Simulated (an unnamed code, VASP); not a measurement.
**One calculation of MgSi, two programs**

INCAR

```
SYSTEM = MgSi
ALGO = Normal ; EDIFF = 1E-7
ENCUT = 520 ; GGA = PS
ISIF = 2 ; ISMEAR = 1
LASPH = .True. ; LCHARG = .False.
LREAL = .False. ; LWAVE = .False.
NBANDS = 10 ; NELM = 80
PREC = Accurate ; SIGMA = 0.1
```

Contents of KPOINTS:

```
k-points
0
Gamma
  7 7 5
  0 0 0
```

File POSCAR:

```
MgSi
1.0
    2.9072084384     -0.0222028714     -0.0115906177
   -0.0222028714      2.9067492063     -0.0009484140
   -0.0163426711     -0.0013377629      4.0600705717
Mg Si
1 1
Direct
    0.0639900000      0.9788700000      0.9916700000
    0.5234600000      0.4966400000      0.4804500000
```

Input for the unnamed code:

```yaml
crystal:
  lattice:
    - [2.907208438371816, -0.022202871383376496, -0.011590617660116957]
    - [-0.022202871383376496, 2.9067492063198217, -0.0009484140204230068]
    - [-0.016342671067710125, -0.0013377629340703464, 4.060070571681589]
  atoms:
    - { symbol: Mg, position: [0.06399, 0.97887, 0.99167] }
    - { symbol: Si, position: [0.52346, 0.49664, 0.48045] }
basis:
  ecutwfc: 540.0
  xc_grid: 2
kpoints:
  mp_grid:
    grid: [7, 7, 5]
hamiltonian:
  xc: pbesol
scf:
  convergence:
    dr2_threshold: 1.0e-09
  occupations:
    method: cold
    width: 0.1
output:
  forces: true
  stress: true
```

Alike in both runs: task single point; functional PBEsol; k mesh 7 × 7 × 5; no spin polarisation.

|  | VASP | unnamed code |
| --- | --- | --- |
| version | VASP 6.6.1 | unnamed code |
| potentials or method | VASP PAW PBE potentials, release 64 (Mg, Si), cutoff 520 eV | plane waves, PAW |
| occupations | methfessel-paxton of order 1, width 0.1 eV | cold, width 0.1 eV |
| valence electrons in the cell | 6 | 14 |

The unnamed code gave:

- pressure (GPa): -1.0
- traceless stress, the component that is largest in VASP (GPa): 3.16
- rms of the force components (eV/Å): 0.184

Task: Estimate VASP's values.

Result: Pressure (GPa): -1.0; traceless stress, the component that is largest in VASP (GPa): 3.25; rms of the force components (eV/Å): 0.185.

VASP's potentials were made for PBE, not for PBEsol. Atom by atom the forces differ by 0.001 eV/Å (rms over components). VASP's potentials hold 6 valence electrons a cell and the unnamed code's 14, so a difference there can come from the potentials and not from the codes. The unnamed code's warnings: stress scf threshold loose.
